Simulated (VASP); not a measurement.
Set up this calculation in VASP 6.6.1, as the native input.

* Task: single point
* Functional: r2SCAN
* Potentials or basis: VASP PAW PBE potentials, release 64 (Y_sv, N)
* Cutoff: 660 eV
* k mesh: 6 × 6 × 6
* Occupations: fermi-dirac, width 0.02 eV
* Spin: no spin polarisation
* Dipole correction: no
* Further INCAR settings: ALGO = Normal; EDIFF = 1e-06; NBANDS = 15

YN:

```
CELL_PARAMETERS angstrom
2.98145 0.00000 0.00000
0.00000 2.98145 0.00000
0.00000 0.00000 2.98145
ATOMIC_POSITIONS crystal
Y 0.00000 0.00000 0.00000
N 0.50000 0.50000 0.50000
```

These files were run (other wordings do the same):

POSCAR

```
YN
1.0
    2.9814450349      0.0000000000      0.0000000000
    0.0000000000      2.9814450349      0.0000000000
    0.0000000000      0.0000000000      2.9814450349
Y N
1 1
Direct
    0.0000000000      0.0000000000      0.0000000000
    0.5000000000      0.5000000000      0.5000000000
```

INCAR.step1

```
SYSTEM = YN
PREC = Accurate ; ENCUT = 660
ISMEAR = -1 ; SIGMA = 0.02
LREAL = .FALSE. ; LASPH = .TRUE.
NELM = 120 ; NBANDS = 15
GGA = PE ; ALGO = Normal
EDIFF = 1E-5 ; LWAVE = .TRUE.
LCHARG = .FALSE. ; GGA_COMPAT = .FALSE.
```

INCAR.step2

```
SYSTEM = YN
PREC = Accurate ; ENCUT = 660
EDIFF = 1E-6 ; ISMEAR = -1
SIGMA = 0.02 ; LREAL = .FALSE.
LASPH = .TRUE. ; NELM = 120
ALGO = Normal ; ISIF = 2
LWAVE = .FALSE. ; LCHARG = .FALSE.
METAGGA = R2SCAN ; LMIXTAU = .TRUE.
NBANDS = 15 ; ISTART = 1
GGA_COMPAT = .FALSE.
```

KPOINTS

```
Automatic mesh
0
G
  6 6 6
  0 0 0
```

Potentials or basis: VASP PAW PBE potentials, release 64 (Y_sv, N).

The run is started by

```console
$ cat potpaw_PBE.64/Y_sv/POTCAR potpaw_PBE.64/N/POTCAR > POTCAR
$ cp INCAR.step1 INCAR
$ mpirun -np 1 vasp_std > vasp.out
$ cp INCAR.step2 INCAR
$ mpirun -np 1 vasp_std > vasp.out
```

It gave:

```
Pressure               : -0.1 GPa
Band gap on the k mesh : zero (band 8 reaches 5.95 eV, above the bottom of band 9 at 5.51 eV)
```

Caveat: the PAW data sets were made with another functional, which shifts forces and pressure a little.

Wall time 40 s on 1 thread of AMD EPYC 9R45 96-Core Processor (Zen 5), on a shared host, peak memory 0.15 GiB.
